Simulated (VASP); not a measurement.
# Ir2S (Fm-3m) in VASP: single point with r2SCAN

Aim: the single point of Ir2S with r2SCAN.

Program: VASP 6.6.1. These are calculated values, not measurements. Logs are shortened: lines on timing, memory, paths and dates and some standing lists are left out, and cuts for length are marked.

### 1 The cell of the first run

Symmetry: Fm-3m, No. 225, cubic system. The conventional cell has a = 5.952 Å, b = 5.952 Å, c = 5.952 Å, α = 90.00°, β = 90.00°, γ = 90.00°. Within 3.4 Å of Ir (site symmetry -43m) lie 4 S at 2.58 Å and 6 Ir at 2.98 Å. S (site symmetry m-3m) has 8 Ir at 2.58 Å within 3.4 Å.

### 2 Single point, r2SCAN

POSCAR reads:

```
Ir2S
1.0
    0.0000000000      2.9762230000      2.9762230000
    2.9762230000      0.0000000000      2.9762230000
    2.9762230000      2.9762230000      0.0000000000
Ir S
2 1
Direct
    0.2500000000      0.2500000000      0.2500000000
    0.7500000000      0.7500000000      0.7500000000
    0.0000000000      0.0000000000      0.0000000000
```

INCAR.step1 reads:

```
SYSTEM = Ir2S
  PREC = Accurate
  ENCUT = 550
  ISMEAR = 1
  SIGMA = 0.0185
  LREAL = .FALSE.
  LASPH = .TRUE.
  NELM = 120
  NBANDS = 19
  GGA = PE
  ALGO = Normal
  EDIFF = 1E-5
  LWAVE = .TRUE.
  LCHARG = .FALSE.
  GGA_COMPAT = .FALSE.
```

INCAR.step2 reads:

```
SYSTEM = Ir2S
  PREC = Accurate
  ENCUT = 550
  EDIFF = 1E-6
  ISMEAR = 1
  SIGMA = 0.0185
  LREAL = .FALSE.
  LASPH = .TRUE.
  NELM = 120
  ALGO = Normal
  ISIF = 2
  LWAVE = .FALSE.
  LCHARG = .TRUE.
  METAGGA = R2SCAN
  LMIXTAU = .TRUE.
  LELF = .TRUE.
  LVHAR = .TRUE.
  NBANDS = 19
  ISTART = 1
  GGA_COMPAT = .FALSE.
```

KPOINTS reads:

```
Automatic mesh
0
G
  7 7 7
  0 0 0
```

Potentials or basis: VASP PAW PBE potentials, release 64 (Ir, S).

The run is started by

```
$ cat potpaw_PBE.64/Ir/POTCAR potpaw_PBE.64/S/POTCAR > POTCAR
$ cp INCAR.step1 INCAR
$ mpirun -np 1 vasp_std > vasp.out
$ cp INCAR.step2 INCAR
$ mpirun -np 1 vasp_std > vasp.out
```

OUTCAR:

```text
SYSTEM = Ir2S
   PREC = Accurate
   ENCUT = 550
   EDIFF = 1E-6
   ISMEAR = 1
   LREAL = .FALSE.
   LASPH = .TRUE.
   NELM = 120
   ISIF = 2
   METAGGA = R2SCAN
   ISTART = 1

 ion  position               nearest neighbor table
   1  0.250  0.250  0.250-   3 2.58   3 2.58   3 2.58   3 2.58   2 2.98   2 2.98   2 2.98   2 2.98
                             2 2.98   2 2.98
   2  0.750  0.750  0.750-   3 2.58   3 2.58   3 2.58   3 2.58   1 2.98   1 2.98   1 2.98   1 2.98
                             1 2.98   1 2.98
   3  0.000  0.000  0.000-   2 2.58   2 2.58   2 2.58   1 2.58   2 2.58   1 2.58   1 2.58   1 2.58

  LATTYP: Found a face centered cubic cell.
 ALAT       =     5.9524460000

  Lattice vectors:

 A1 = (   0.0000000000,   2.9762230000,   2.9762230000)
 A2 = (   2.9762230000,   0.0000000000,   2.9762230000)
 A3 = (   2.9762230000,   2.9762230000,   0.0000000000)

Analysis of symmetry for initial positions (statically):
=====================================================================
 Subroutine PRICEL returns:
 Original cell was already a primitive cell.

 Routine SETGRP: Setting up the symmetry group for a
 face centered cubic supercell.

 Subroutine GETGRP returns: Found 48 space group operations
 (whereof 48 operations were pure point group operations)
 out of a pool of 48 trial point group operations.

The static configuration has the point symmetry O_h .

Analysis of symmetry for dynamics (positions and initial velocities):
=====================================================================
 Subroutine PRICEL returns:
 Original cell was already a primitive cell.

 Routine SETGRP: Setting up the symmetry group for a
 face centered cubic supercell.

 Subroutine GETGRP returns: Found 48 space group operations
 (whereof 48 operations were pure point group operations)
 out of a pool of 48 trial point group operations.

The dynamic configuration has the point symmetry O_h .

 Subroutine INISYM returns: Found 48 space group operations
 (whereof 48 operations are pure point group operations),
 and found     1 'primitive' translations

----------------------------------------------------------------------------------------

                                     Primitive cell

  volume of cell :      52.7262

  direct lattice vectors                    reciprocal lattice vectors
     0.000000000  2.976223000  2.976223000    -0.167998164  0.167998164  0.167998164
     2.976223000  0.000000000  2.976223000     0.167998164 -0.167998164  0.167998164
     2.976223000  2.976223000  0.000000000     0.167998164  0.167998164 -0.167998164

  length of vectors
     4.209014931  4.209014931  4.209014931     0.290981356  0.290981356  0.290981356

  position of ions in fractional coordinates (direct lattice)
     0.250000000  0.250000000  0.250000000
     0.750000000  0.750000000  0.750000000
     0.000000000  0.000000000  0.000000000

  ion indices of the primitive-cell ions
   primitive index   ion index
                 1           1
                 2           2
                 3           3

----------------------------------------------------------------------------------------

 KPOINTS: Automatic mesh

Automatic generation of k-mesh.
 Grid dimensions read from file:
 generate k-points for:    7    7    7

 Generating k-lattice:

  Cartesian coordinates                     Fractional coordinates (reciprocal lattice)
    -0.023999738  0.023999738  0.023999738     0.142857143  0.000000000  0.000000000
     0.023999738 -0.023999738  0.023999738     0.000000000  0.142857143  0.000000000
     0.023999738  0.023999738 -0.023999738     0.000000000  0.000000000  0.142857143

  Length of vectors
     0.041568765  0.041568765  0.041568765

  Shift w.r.t. Gamma in fractional coordinates (k-lattice)
     0.000000000  0.000000000  0.000000000

 Subroutine IBZKPT returns following result:
 ===========================================

 Found     20 irreducible k-points:

 Following reciprocal coordinates:
            Coordinates               Weight
  0.000000  0.000000  0.000000      1.000000
  0.142857  0.000000  0.000000      8.000000
  0.285714  0.000000  0.000000      8.000000
  0.428571  0.000000  0.000000      8.000000
  0.142857  0.142857  0.000000      6.000000
  0.285714  0.142857  0.000000     24.000000
[... 12 lines left out ...]
 -0.428571  0.428571  0.142857     24.000000
 -0.285714  0.428571  0.142857     24.000000
   k-points           NKPTS =     20   k-points in BZ     NKDIM =     20   number of bands    NBANDS=     19
   number of dos      NEDOS =    301   number of ions     NIONS =      3
   total plane-waves  NPLWV =  32768
   dimension x,y,z NGX =    32 NGY =   32 NGZ =   32
   dimension x,y,z NGXF=    64 NGYF=   64 NGZF=   64
   ions per type =               2   1
   NGX,Y,Z   is equivalent  to a cutoff of  12.64, 12.64, 12.64 a.u.
   NGXF,Y,Z  is equivalent  to a cutoff of  25.28, 25.28, 25.28 a.u.
 SYSTEM =  Ir2S
   PREC   = accura    normal or accurate (medium, high low for compatibility)
   ISTART =      1    job   : 0-new  1-cont  2-samecut
   ICHARG =      0    charge: 1-file 2-atom 10-const
   ISPIN  =      1    spin polarized calculation?
   LNONCOLLINEAR =      F non collinear calculations
   LSORBIT =      F    spin-orbit coupling
   LASPH  =      T    aspherical Exc in radial PAW
   ENCUT  =  550.0 eV  40.42 Ry    6.36 a.u.   8.05  8.05  8.05*2*pi/ulx,y,z
   NELM   =    120;   NELMIN=  2; NELMDL=  0     # of ELM steps
   EDIFF  = 0.1E-05   stopping-criterion for ELM
   LREAL  =      F    real-space projection
   EDIFFG = 0.1E-04   stopping-criterion for IOM
   NSW    =      0    number of steps for IOM
   IBRION =     -1    ionic relax: 0-MD 1-quasi-New 2-CG
   NFREE  =      0    steps in history (QN), initial steepest desc. (CG)
   ISIF   =      2    stress and relaxation
   ISYM   =      2    0-nonsym 1-usesym 2-fastsym
   POTIM  = 0.5000    time-step for ionic-motion
   TEBEG  =    0.0;   TEEND  =   0.0 temperature during run
   PSTRESS=    0.0 pullay stress
   NELECT =      24.0000    total number of electrons
   NUPDOWN=      -1.0000    fix difference up-down
   EMIN   =  10.00;   EMAX   =-10.00  energy-range for DOS
   EFERMI =   0.00;   METHOD = LEGACY
   ISMEAR =     1;   SIGMA  =   0.02  broadening in eV -4-tet -1-fermi 0-gaus
   EFERMI_NEDOS =   21; number of points for ismear=-14 and -15
   IALGO  =     38    algorithm
   IMIX   =      4    mixing-type and parameters
     AMIX     =   0.40;   BMIX     =  1.00
     AMIX_MAG =   1.60;   BMIX_MAG =  1.00
  volume/ion in A,a.u.               =      17.58       118.60
  Fermi-wavevector in a.u.,A,eV,Ry     =   1.259321  2.379772 21.577335  1.585889
  Thomas-Fermi vector in A             =   2.392887
   LORBIT       =      0    0 simple, 1 ext, 2 COOP (PROOUT), +10 PAW based schemes
   METAGGA = R2SCAN    functional components
   LHFCALC =     F    Hartree Fock is set to
   AEXX    =    0.0000 exact exchange contribution
   IVDW    =     0    specifies the selected vdW correction
   LEPSILON=     F    determine dielectric tensor
   LRPA    =     F    only Hartree local field effects (RPA)
 non-spin polarized calculation
 Methfessel and Paxton  Order N= 1 SIGMA  =   0.02
  energy-cutoff  :      550.00
  volume of cell :       52.73
 maximum number of plane-waves:      1564
   NGX = 17   NGY = 17   NGZ = 17

 number of electron      23.9999997 magnetization

 Free energy of the ion-electron system (eV)
  ---------------------------------------------------
  ext. energy  EPLUGINS =         0.00000000
  ---------------------------------------------------
  free energy    TOTEN  =      -110.65031494 eV

  energy without entropy =     -110.65024941  energy(sigma->0) =     -110.65029310

 E-fermi :   7.2825     XC(G=0): -12.7268

 val. band max:        7.2714551235   @ k =   0.4286   0.2857   0.0000
 cond. band min:       7.3268962804   @ k =   0.1429   0.0000   0.0000
 fundamental gap:      0.0554411569
 Fermi energy:         7.2824715600

 k-point     1 :       0.0000    0.0000    0.0000
  band No.  band energies     occupation
      1      -9.2889      2.00000
      2      -0.2164      2.00000
      3      -0.2164      2.00000
      4      -0.2164      2.00000
      5       2.3985      2.00000
      6       2.3985      2.00000
[... 11 lines left out ...]
     18      11.5601      0.00000
     19      16.1768      0.00000

 k-point     2 :       0.1429    0.0000    0.0000
  band No.  band energies     occupation
      1      -9.1786      2.00000
      2      -0.3942      2.00000
      3      -0.1158      2.00000
      4      -0.1158      2.00000
      5       2.5736      2.00000
      6       2.5736      2.00000
[... 11 lines left out ...]
     18      12.3550      0.00000
     19      17.3161      0.00000

 k-point     3 :       0.2857    0.0000    0.0000
  band No.  band energies     occupation
      1      -8.9207      2.00000
      2      -0.6376      2.00000
      3       0.1350      2.00000
      4       0.1350      2.00000
      5       3.0864      2.00000
      6       3.0864      2.00000
[... 11 lines left out ...]
     18      13.6227      0.00000
     19      16.9057      0.00000

 k-point     4 :       0.4286    0.0000    0.0000
  band No.  band energies     occupation
      1      -8.7031      2.00000
      2      -0.7089      2.00000
      3       0.3707      2.00000
      4       0.3707      2.00000
      5       3.8483      2.00000
      6       3.8483      2.00000
[... 319 lines left out ...]
     18      14.8932      0.00000
     19      16.6054      0.00000

 k-point    19 :      -0.4286    0.4286    0.1429
  band No.  band energies     occupation
      1      -8.5202      2.00000
      2      -1.1210      2.00000
      3       0.3808      2.00000
      4       0.9538      2.00000
      5       3.2073      2.00000
      6       3.2408      2.00000
[... 11 lines left out ...]
     18      14.5301      0.00000
     19      16.5844      0.00000

 k-point    20 :      -0.2857    0.4286    0.1429
  band No.  band energies     occupation
      1      -8.5012      2.00000
      2      -0.6393      2.00000
      3      -0.2003      2.00000
      4       0.9230      2.00000
      5       3.2906      2.00000
      6       3.4814      2.00000
[... 11 lines left out ...]
     18      13.8802      0.00000
     19      16.7803      0.00000

------------------------ aborting loop because EDIFF is reached ----------------------------------------

  FORCE on cell =-STRESS in cart. coord.  units (eV):
  Direction    XX          YY          ZZ          XY          YZ          ZX
  --------------------------------------------------------------------------------------
  -------------------------------------------------------------------------------------
  Total       -9.0859629     -9.0859629     -9.0859629     -0.0000000      0.0000000      0.0000000
  in kB     -276.0928379   -276.0928379   -276.0928379     -0.0000000      0.0000000      0.0000000
  external PRESSURE =    -276.0928379 kB  Pullay stress =       0.0000000 kB

 VOLUME and BASIS-vectors are now :
 -----------------------------------------------------------------------------
  energy-cutoff  :      550.00
  volume of cell :       52.73
      direct lattice vectors                 reciprocal lattice vectors
     0.000000000  2.976223000  2.976223000    -0.167998164  0.167998164  0.167998164
     2.976223000  0.000000000  2.976223000     0.167998164 -0.167998164  0.167998164
     2.976223000  2.976223000  0.000000000     0.167998164  0.167998164 -0.167998164

 POSITION                                       TOTAL-FORCE (eV/Angst)
 -----------------------------------------------------------------------------------
      1.48811      1.48811      1.48811         0.000000     -0.000000      0.000000
      4.46433      4.46433      4.46433        -0.000000      0.000000     -0.000000
      0.00000      0.00000      0.00000        -0.000000     -0.000000     -0.000000
 -----------------------------------------------------------------------------------
    total drift:                               -0.000000     -0.000000      0.000000

  FREE ENERGIE OF THE ION-ELECTRON SYSTEM (eV)
  ---------------------------------------------------
  free  energy   TOTEN  =      -110.6503149426 eV

  energy  without entropy=     -110.6502494106  energy(sigma->0) =     -110.65029310
```

It took 80 s on 1 thread of Intel Xeon (Emerald Rapids), shared host; peak memory 0.2 GiB.

Results:

```
Free energy            : -110.6503 eV
Pressure               : -27.6 GPa
Band gap on the k mesh : zero (bands 12 and 13 overlap by 1.23 eV)
```

Levels at points of the mesh, in eV from the Fermi level:
```csv
k point,band 9,band 10,band 11,band 12,band 13,band 14,band 15,band 16
"(0.00, 0.00, 0.00)",-0.99,-0.99,0.67,0.67,1.27,1.27,1.27,4.28
```

Caveat: the cell stands under tension; the PAW data sets were made with another functional, which shifts forces and pressure a little; spin-orbit coupling is left out, which moves the levels of the heavy elements.

The gap in the log of VASP goes by the Fermi energy; the results here count the filled bands.